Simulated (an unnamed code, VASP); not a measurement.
**Two plane-wave programs on MgCd3Te4**

```xyz
8
Lattice="4.6733 0.0528 -0.0196 0.0528 4.6723 0.0076 -0.0553 0.0213 13.2739" Properties=species:S:1:pos:R:3 pbc="T T T"
Mg    0.2473    0.2286    0.0321
Cd    2.3033    2.3135    3.2513
Cd   -0.2665   -0.0479    6.5859
Cd    2.0431    2.3921   10.2463
Te    2.3735   -0.1285    1.5871
Te    0.1065    2.2012    5.0200
Te    2.4249    0.3280    8.0165
Te    0.0269    2.2380   11.6953
```

Change from the starting cell: cell x1, atoms moved at random (sigma 0.15 Å) and cell strained at random (1.5 %), then relaxed without symmetry.

Alike in both runs: task relaxation of cell and atoms; functional PBE; k mesh 4 × 4 × 1; occupations gaussian, width 0.1 eV; no spin polarisation.

|  | VASP | unnamed code |
| --- | --- | --- |
| version | VASP 6.6.1 | unnamed code |
| potentials or method | VASP PAW PBE potentials, release 64 (Mg, Cd, Te) | scalar-relativistic, plane waves, PAW |
| plane-wave cutoff (eV) | 600 | 420 |
| valence electrons in the cell | 62 | 134 |

```tsv
	VASP	unnamed code	unnamed code less VASP
gap on the k mesh at the Fermi level, each at its own relaxed structure (eV)	0.95	0.95	+0.005
relaxed volume (Å³/atom)	35.85	35.83	-0.020
relaxed length of the cell vector where the two differ most in proportion (Å)	4.683	4.692	+0.0085
```

VASP's potentials hold 62 valence electrons a cell and the unnamed code's 134, so a difference there can come from the potentials and not from the codes.

The k mesh is coarse, so the values compare programs but aren't converged. Spin-orbit coupling is off throughout.

Run times:

|  | VASP | unnamed code |
| --- | --- | --- |
| wall time | not given | 116 s |
| run on | 1 core | 1 thread |
| processor | AMD EPYC 9R14 (Zen 4) | Intel Xeon Platinum 8375C (Ice Lake) |
| launch command | `mpirun -np 1 vasp_std > vasp.out` | `dft run input.yaml --threads 1 --pin off --max-ram 2560MiB --backend cpu --events-out ev --progress --plain --runs-dir out` |

Each time is that of a single run on a shared host, so it is rough. The unnamed code's time covers its whole relaxation, of 6 steps. The unnamed code was a development build. These times show the scale of the cost.
